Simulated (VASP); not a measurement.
# Al2O3 (P1) in VASP: notebook, part 2 of 2

VASP 6.6.1. The steps go on from the part before.

**3. Single point, LDA**

INCAR reads:

```
SYSTEM = Al2O3
ALGO     = Normal         ! electronic algorithm
EDIFF    = 1E-7           ! SCF threshold, eV
ENCUT    = 520            ! plane-wave cutoff, eV
ISIF     = 2              ! what is computed and relaxed
ISMEAR   = -1             ! smearing method
LASPH    = .True.         ! aspherical terms in the spheres
LCHARG   = .False.        ! write CHGCAR
LREAL    = Auto         
LWAVE    = .False.        ! write WAVECAR
NBANDS   = 64             ! bands
NELM     = 100            ! most SCF steps
PREC     = Accurate       ! precision mode
SIGMA    = 0.17           ! smearing width, eV
```

KPOINTS reads:

```
k-points
0
Gamma
  3 3 3
  0 0 0
```

POSCAR reads:

```
Al2O3
1.0
   -2.4091640000     -1.3909320000      8.7630980000
    2.4091640000     -1.3909320000      8.7630980000
    0.0000000000      2.7818630000      8.7630980000
Al O
8 12
Direct
    0.1411165133      0.1165851821      0.2454993415
    0.1148582278     -0.0706002964      0.1530124859
    0.3446931569      0.2090859504      0.4217206531
    0.4507932538      0.3814746022      0.4880642913
    0.6897516084      0.5027157736      0.8154754711
    0.5461642463      0.5068975131      0.6495781061
    0.8472319178      0.8027351546      0.8366307039
    0.9160324093      0.8471288395      1.0340686806
    0.3290830851      0.8167626287      0.7287538856
    0.5724534898      0.2143624673      1.0719102605
    0.9447715682      0.4974794785      0.4241665147
    0.2018303017      0.4522906274      0.9380899534
    0.8476001345      0.1568626006      0.6126251943
    0.5770497421      0.7888244490      0.2419019630
    0.8139204365      0.3762582433      0.2008932904
    0.1407000758      0.7653565956      0.4681262945
    0.4683163815      0.0518648656      0.8713357712
    0.7782575026     -0.0612868373      0.3478810572
    0.4356404137      0.5557650710      0.1180423384
    0.1178569715      0.2657921058      0.7481424421
```

Potentials or basis: VASP PAW LDA potentials, release 64 (Al, O).

The run is started by

```console
$ cat potpaw_LDA.64/Al/POTCAR potpaw_LDA.64/O/POTCAR > POTCAR
$ mpirun -np 1 vasp_std > vasp.out
```

OUTCAR:

```text
SYSTEM = Al2O3
   EDIFF = 1E-7
   ENCUT = 520
   ISIF = 2
   ISMEAR = -1
   LASPH = .True.
   LREAL = Auto
   NELM = 100
   PREC = Accurate

 ion  position               nearest neighbor table
   1  0.141  0.117  0.245-  15 1.72  12 1.74  16 1.79  13 1.88  17 1.96  14 2.06   7 2.49   2 2.71
                             7 2.90   7 2.98   4 3.08   4 3.24   6 3.27   6 3.27   6 3.32   4 3.32
   2  0.115  0.929  0.153-  18 1.74  19 1.84  20 1.88  16 1.94  17 2.30  15 2.48   4 2.68   1 2.71
                             5 3.14   5 3.14   4 3.15   4 3.15   3 3.33   3 3.36
   3  0.345  0.209  0.422-  10 1.74   9 1.90  20 1.91  18 1.92  11 1.92  19 1.97   5 2.59   5 2.80
                             5 3.01   4 3.03   8 3.06   8 3.21   8 3.30   2 3.33   2 3.36
   4  0.451  0.381  0.488-  15 1.69  16 1.74  17 1.83  20 2.20  19 2.28   2 2.68   7 3.02   3 3.03
                             1 3.08   7 3.12   2 3.15   2 3.15   1 3.24   7 3.29   1 3.32   6 3.35
   5  0.690  0.503  0.815-  19 1.61  10 1.87  20 1.99  11 2.00   9 2.01  18 2.25   3 2.59   6 2.71
                             3 2.80   3 3.01   8 3.06   2 3.14   2 3.14
   6  0.546  0.507  0.650-  13 1.74  12 1.81  14 1.88   9 1.97  11 2.10  10 2.20   5 2.71   8 2.83
                             8 2.88   8 3.00   7 3.24   7 3.26   1 3.27   1 3.27   1 3.32   4 3.35
[... 1112 lines left out ...]
     59      15.7917      0.00000
     60      16.1193      0.00000
 [bands above 60 left out]

------------------------ aborting loop because EDIFF is reached ----------------------------------------

  FORCE on cell =-STRESS in cart. coord.  units (eV):
  Direction    XX          YY          ZZ          XY          YZ          ZX
  --------------------------------------------------------------------------------------
  -------------------------------------------------------------------------------------
  Total        3.2438387     -1.1717989      4.2938183     -1.4685694     -0.3819684      6.4972099
  in kB       29.4977406    -10.6557149     39.0456959    -13.3543877     -3.4734168     59.0821651
  external PRESSURE =      19.2959072 kB  Pullay stress =       0.0000000 kB

 VOLUME and BASIS-vectors are now :
 -----------------------------------------------------------------------------
  energy-cutoff  :      520.00
  volume of cell :      176.19
      direct lattice vectors                 reciprocal lattice vectors
    -2.409164000 -1.390932000  8.763098000    -0.207540873 -0.119823763  0.038038293
     2.409164000 -1.390932000  8.763098000     0.207540873 -0.119823763  0.038038293
     0.000000000  2.781863000  8.763098000     0.000000000  0.239647526  0.038038307

 POSITION                                       TOTAL-FORCE (eV/Angst)
 -----------------------------------------------------------------------------------
     -0.05910      0.32450      4.40960        -1.822753     -2.372088      3.073247
      1.96236     -1.02683     10.49180         0.878618     -1.456501     -0.751446
     -0.32670      0.40290      8.54840        -0.028246      1.270535      0.472219
     -0.16700      0.20010     11.57020        -0.860932      2.203700     -1.701461
     -0.45060      0.60990     17.59580        -1.581956     -5.624435     -2.111353
     -0.09460      0.34230     14.92040         0.261506     -0.639972      0.633974
[... 12 lines left out ...]
      0.28940     -1.05060      9.72220         2.968122      3.532672      4.316832
      0.35640      1.54760      9.91800        -0.114224     -0.237701     -0.267093
 -----------------------------------------------------------------------------------
    total drift:                                0.005160     -0.001723     -0.014308

  FREE ENERGIE OF THE ION-ELECTRON SYSTEM (eV)
  ---------------------------------------------------
  free  energy   TOTEN  =      -159.2676426565 eV

  energy  without entropy=     -159.2676248883  energy(sigma->0) =     -159.26763377
```

It took 17 min on 1 thread of Intel Xeon Platinum 8488C (Sapphire Rapids), shared host; peak memory 0.54 GiB.

What came out:

```
Free energy            : -159.2676 eV
Pressure               : 1.9 GPa
Largest force          : 6.319 eV/Å
Band gap on the k mesh : 3.84 eV
```

Forces on the atoms (eV/Å):
```
Al  -1.823 -2.372  3.073
Al   0.879 -1.457 -0.751
Al  -0.028  1.271  0.472
Al  -0.861  2.204 -1.701
Al  -1.582 -5.624 -2.111
Al   0.262 -0.640  0.634
Al  -1.174  4.194  0.562
Al  -0.524  1.343 -0.500
O    0.871  0.518 -1.057
O   -0.917 -3.506 -1.650
O   -0.106  0.808 -0.354
O    2.860 -2.769  2.556
O   -3.745  0.624 -0.256
O    0.552  0.400  2.024
O    0.221 -1.233 -2.780
O    0.655  0.892 -1.282
O    1.070 -0.160 -3.550
O    0.536  2.214  2.623
O    2.968  3.533  4.317
O   -0.114 -0.238 -0.267
```

Levels at points of the mesh, in eV from the valence-band top:
```csv
k point,band 45,band 46,band 47,band 48,band 49,band 50,band 51,band 52
"(0.00, 0.00, 0.00)",-0.86,-0.69,-0.50,0.00,3.84,6.08,6.46,7.22
```

Caveat: the k points lie up to 0.51 Å⁻¹ apart; forces of over 1 eV/Å act on the atoms, so gaps and moduli don't describe the material at rest. A k mesh can miss the band edges.

**4. Single point, LDA**

INCAR reads:

```
ALGO = Normal
EDIFF = 1E-6
ENCUT = 520
ISIF = 2
ISMEAR = -1
LASPH = T
LCHARG = T
LELF = T
LREAL = Auto
LVHAR = T
LWAVE = F
NBANDS = 64
NELM = 100
PREC = Accurate
SIGMA = 0.17
```

KPOINTS reads:

```
k-points
0
Gamma
  3 3 3
```

POSCAR reads:

```
Al2O3
1.0
   -2.4091640000     -1.3909320000      8.7630980000
    2.4091640000     -1.3909320000      8.7630980000
    0.0000000000      2.7818630000      8.7630980000
Al O
8 12
Direct
    0.2236471130      0.0140308311      0.2798102775
    0.1880873337     -0.1449327513      0.1661207218
    0.4176494102      0.1078739030      0.4401968009
    0.5195350942      0.2369889496      0.5189951846
    0.7457195873      0.4818521212      0.7936655298
    0.6534019148      0.4018623766      0.6658850099
    0.8809799962      0.6600734909      0.8945805775
    1.0153746021      0.7432885175      0.9940391782
    0.4086139192      0.7456187889      0.7151176061
    0.7195181904      0.0769716473      1.0560057066
    1.0302441395      0.3850410732      0.4603984781
    0.2611266374      0.4004695796      0.9416838102
    0.9671761307     -0.0494420821      0.6916967714
    0.6394412387      0.6556709350      0.3017089505
    0.8738226732      0.2663090295      0.2408981569
    0.2201441257      0.6725832290      0.4796868303
    0.4683036573      0.0007555783      0.8931530779
    0.7341017640     -0.1516411742      0.5536444725
    0.4459995857      0.4455014876      0.2134962689
    0.1559125019      0.1699007567      0.7911547360
```

Potentials or basis: VASP PAW LDA potentials, release 64 (Al, O).

The run is started by

```console
$ cat potpaw_LDA.64/Al/POTCAR potpaw_LDA.64/O/POTCAR > POTCAR
$ mpirun -np 1 vasp_std > vasp.out
```

OUTCAR:

```text
EDIFF = 1E-6
   ENCUT = 520
   ISIF = 2
   ISMEAR = -1
   LASPH = T
   LREAL = Auto
   NELM = 100
   PREC = Accurate

 ion  position               nearest neighbor table
   1  0.224  0.014  0.280-  16 1.83  13 1.84  15 1.88  12 1.90  14 1.99  17 2.05   2 2.72   7 2.77
                             7 2.90   7 2.95   6 3.21   6 3.35   4 3.36   6 3.36   8 3.36
   2  0.188  0.855  0.166-  20 1.85  16 1.87  19 1.88  17 1.93  18 2.13  15 2.31   1 2.72   4 2.73
                             4 2.85   4 2.94   5 3.07   7 3.26   5 3.32   5 3.32
   3  0.418  0.108  0.440-   9 1.75  11 1.80  19 1.83  10 1.93  20 1.98  18 2.05   4 2.72   5 2.73
                             5 2.82   5 2.92   8 3.21   8 3.36
[... 1130 lines left out ...]
  external PRESSURE =     -50.5668974 kB  Pullay stress =       0.0000000 kB

 VOLUME and BASIS-vectors are now :
 -----------------------------------------------------------------------------
  energy-cutoff  :      520.00
  volume of cell :      176.19
      direct lattice vectors                 reciprocal lattice vectors
    -2.409164000 -1.390932000  8.763098000    -0.207540873 -0.119823763  0.038038293
     2.409164000 -1.390932000  8.763098000     0.207540873 -0.119823763  0.038038293
     0.000000000  2.781863000  8.763098000     0.000000000  0.239647526  0.038038307

 POSITION                                       TOTAL-FORCE (eV/Angst)
 -----------------------------------------------------------------------------------
     -0.50500      0.44780      4.53480        -0.936656     -1.273089      1.398795
      1.60686     -0.98883     10.59700         1.539296      0.158888     -0.108868
     -0.74630      0.49360      8.46270         0.452209     -0.137478     -0.294028
     -0.68070      0.39150     11.17750         1.301991     -0.785802     -1.118904
     -0.63570      0.50040     17.71230        -2.067607     -0.077576     -0.467691
     -0.60600      0.38460     15.08260        -0.863165      0.171478     -1.791906
[... 12 lines left out ...]
     -0.00120     -0.64610      9.68320         0.399308     -2.439313      1.298008
      0.03370      1.74770      9.78810         1.133069      1.570235      0.030154
 -----------------------------------------------------------------------------------
    total drift:                               -0.004102      0.004428     -0.005048

  FREE ENERGIE OF THE ION-ELECTRON SYSTEM (eV)
  ---------------------------------------------------
  free  energy   TOTEN  =      -161.7278607793 eV

  energy  without entropy=     -161.7278549669  energy(sigma->0) =     -161.72785787
```

OSZICAR:

```text
N       E                     dE             d eps       ncg     rms          rms(c)
DAV:   1     0.467228743599E+03    0.46723E+03   -0.50803E+04  1800   0.143E+03
DAV:   2    -0.148800729451E+03   -0.61603E+03   -0.59713E+03  2208   0.306E+02
DAV:   3    -0.179671075229E+03   -0.30870E+02   -0.30728E+02  2176   0.720E+01
DAV:   4    -0.179966775797E+03   -0.29570E+00   -0.29511E+00  2160   0.786E+00
DAV:   5    -0.179970589089E+03   -0.38133E-02   -0.38118E-02  2128   0.857E-01    0.253E+01
DAV:   6    -0.162247475789E+03    0.17723E+02   -0.70035E+01  2096   0.321E+01    0.927E+00
DAV:   7    -0.161959620872E+03    0.28785E+00   -0.16134E+00  2088   0.525E+00    0.466E+00
DAV:   8    -0.161757673523E+03    0.20195E+00   -0.14834E-01  2184   0.220E+00    0.159E+00
DAV:   9    -0.161727707432E+03    0.29966E-01   -0.36782E-02  2216   0.121E+00    0.321E-01
DAV:  10    -0.161728087107E+03   -0.37968E-03   -0.78963E-03  2144   0.429E-01    0.228E-01
DAV:  11    -0.161727899105E+03    0.18800E-03   -0.80326E-04  2144   0.149E-01    0.128E-01
DAV:  12    -0.161727870243E+03    0.28862E-04   -0.20459E-04  2184   0.833E-02    0.301E-02
DAV:  13    -0.161727861573E+03    0.86691E-05   -0.52030E-05  2184   0.527E-02    0.945E-03
DAV:  14    -0.161727861699E+03   -0.12509E-06   -0.29910E-05  2144   0.280E-02    0.817E-03
DAV:  15    -0.161727860779E+03    0.91922E-06   -0.34564E-06  1896   0.110E-02
   1 F= -.16172786E+03 E0= -.16172786E+03  d E =-.581243E-05
```

Wall time 21 min (1 thread of Intel Xeon Platinum 8488C (Sapphire Rapids), shared host); peak memory 0.55 GiB.

What came out:

| Quantity | Value |
| --- | --- |
| Free energy | -161.7279 eV |
| Pressure | -5.1 GPa |
| Largest force | 4.253 eV/Å |
| Band gap on the k mesh | 4.24 eV |

Forces on the atoms (eV/Å):
```
Al  -0.937 -1.273  1.399
Al   1.539  0.159 -0.109
Al   0.452 -0.137 -0.294
Al   1.302 -0.786 -1.119
Al  -2.068 -0.078 -0.468
Al  -0.863  0.171 -1.792
Al  -0.252  0.592  2.630
Al  -1.213  1.891 -0.276
O   -1.729  2.057 -0.762
O    2.339 -0.136  1.828
O    2.228 -0.724 -1.639
O   -1.357  1.518  1.481
O    2.967 -2.126 -0.378
O    0.697 -1.395  1.841
O   -0.202 -0.951 -2.041
O   -0.566  2.162 -2.549
O   -2.997  2.538  1.633
O   -0.873 -2.613 -0.713
O    0.399 -2.439  1.298
O    1.133  1.570  0.030
```

Stress tensor (GPa, compression positive):
```
-5.37 -2.08  1.44
-2.08 -4.34  0.24
 1.44  0.24 -5.46
```

Caveat: the k points lie up to 0.51 Å⁻¹ apart; forces of over 1 eV/Å act on the atoms, so gaps and moduli don't describe the material at rest. A k mesh can miss the band edges.

**5. Single point, LDA**

INCAR reads:

```
ALGO = Normal
EDIFF = 1E-6
ENCUT = 520
ISIF = 2
ISMEAR = -1
LASPH = True
LCHARG = True
LELF = True
LREAL = Auto
LVHAR = True
LWAVE = False
NBANDS = 64
NELM = 80
PREC = Accurate
SIGMA = 0.17
```

KPOINTS is that of step 4.

POSCAR reads:

```
Al2O3
1.0
   -2.4091640000     -1.3909320000      8.7630980000
    2.4091640000     -1.3909320000      8.7630980000
    0.0000000000      2.7818630000      8.7630980000
Al O
8 12
Direct
    0.2572505618     -0.1039535738      0.3378763390
    0.1411745708     -0.1982377731      0.2360752366
    0.4247404539      0.0402502324      0.4757496775
    0.4906847072      0.1670869779      0.5787544841
    0.7386749236      0.4238769273      0.8403471239
    0.6715879879      0.3549636319      0.6645055840
    0.8860063706      0.5431488483      1.0059653286
    0.9723374176      0.7120811627      1.0587551237
    0.4178704473      0.6790398820      0.7410241547
    0.7443370323      0.0729423078      1.0415609924
    1.0081779636      0.4060603826      0.4628946038
    0.2175705303      0.3533437695      1.0354582411
    0.9452730989     -0.0441572595      0.7074362960
    0.6332491173      0.6385206555      0.3233966855
    0.8913111161      0.1428357114      0.3139722966
    0.1939159199      0.5486032721      0.6159159185
    0.4891280186     -0.1478149209      0.9952119531
    0.7441102652     -0.1788655056      0.5277819303
    0.4517540109      0.4281358596      0.2302654650
    0.1358680501      0.1192647802      0.8402902724
```

The run is started by

```console
$ cat potpaw_LDA.64/Al/POTCAR potpaw_LDA.64/O/POTCAR > POTCAR
$ mpirun -np 1 vasp_std > vasp.out
```

It took 19 min on 1 thread of Intel Xeon Platinum 8488C (Sapphire Rapids), shared host; peak memory 0.55 GiB.

It converged, with:

```
Free energy            : -163.2508 eV
Pressure               : -6.6 GPa
Largest force          : 3.548 eV/Å
Band gap on the k mesh : 5.01 eV
```

Forces in eV/Å, atoms in the order of the input:
```
Al   2.310  0.293  0.256
Al   1.327 -0.764  1.650
Al   2.406 -0.946 -0.656
Al  -0.125  1.172  2.280
Al  -0.951 -0.901 -0.617
Al  -0.315  3.137  1.627
Al  -0.304 -0.430  0.357
Al  -2.486 -0.858  0.641
O    0.446  1.223  0.435
O    1.771  2.353 -0.002
O   -0.836 -1.119 -2.506
O   -1.673 -0.022 -0.856
O   -0.031 -0.320 -0.933
O    0.299 -1.153 -0.488
O    0.864 -0.701 -0.384
O   -0.540 -0.414 -1.417
O   -0.415 -0.482  0.835
O   -0.136  0.402  0.710
O   -0.989 -0.474 -1.613
O   -0.623  0.004  0.681
```

Stress tensor (GPa, compression positive):
```
-7.07 -3.67  0.74
-3.67 -5.63 -0.66
 0.74 -0.66 -7.02
```

Levels at points of the mesh, in eV from the valence-band top:
```csv
k point,band 44,band 45,band 46,band 47,band 48,band 49,band 50,band 51,band 52,band 53
"(0.00, 0.00, 0.00)",-0.61,-0.52,-0.30,-0.19,0.00,5.01,7.38,7.49,7.95,9.12
```

Caveat: the k points lie up to 0.51 Å⁻¹ apart; the atoms stand as in a frame of molecular dynamics; forces of over 1 eV/Å act on the atoms, so gaps and moduli don't describe the material at rest.

**6. Overview**

```tsv
cell	gap on the mesh (eV)	pressure (GPa)	largest force (eV/Å)
as given, atomic positions A	4.18	-5.1	5.24
as given, atomic positions B	3.84	1.9	6.32
as given, atomic positions C	4.24	-5.1	4.25
as given, atomic positions D	5.01	-6.6	3.55
```

Alike in all rows: task single point; level LDA; potentials or basis VASP PAW LDA potentials, release 64 (Al, O); no spin polarisation; k mesh 3 × 3 × 3; cutoff (eV) 520; smearing fermi-dirac 0.17 eV.

Caveats: all runs use coarse meshes; forces of over 1 eV/Å act on the atoms, so gaps and moduli don't describe the material at rest; the atoms stand as in a frame of molecular dynamics (at least some runs).

Absolute energies hang on the potentials; compare differences alone.
